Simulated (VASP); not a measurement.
A run of VASP 6.6.1 is set up as follows.

The input INCAR:

```
SYSTEM = BaO
PREC = Accurate
ENCUT = 600
EDIFF = 1E-6
ISMEAR = 0
SIGMA = 0.01
LREAL = .False.
LASPH = .True.
NELM = 120
ALGO = Normal
ISIF = 2
LWAVE = .False.
LCHARG = .False.
GGA = PE
NBANDS = 15
GGA_COMPAT = .False.
```

The input KPOINTS:

```
Automatic mesh
0
Gamma
  6 6 6
  0 0 0
```

The input POSCAR:

```
BaO
1.0
    0.0000000000      2.7500000000      2.7500000000
    2.7500000000      0.0000000000      2.7500000000
    2.7500000000      2.7500000000      0.0000000000
Ba O
1 1
Direct
    0.0000000000      0.0000000000      0.0000000000
    0.5000000000      0.5000000000      0.5000000000
```

Potentials or basis: VASP PAW PBE potentials, release 64 (Ba_sv, O).

The run is started by

```bash
$ cat potpaw_PBE.64/Ba_sv/POTCAR potpaw_PBE.64/O/POTCAR > POTCAR
$ mpirun -np 1 vasp_std > vasp.out
```

Estimate the pressure.

4.8 GPa.

Estimate the band gap on the k mesh.

1.90 eV.

Caveat: the cell stands under pressure; spin-orbit coupling is left out, which moves the levels of the heavy elements. A k mesh can miss the band edges.

The PBE single point behind this (2 atoms in its input) took 12 s of wall time on one MPI rank of AMD EPYC 7R43 (Zen 3). The host was shared, so the time is rough.
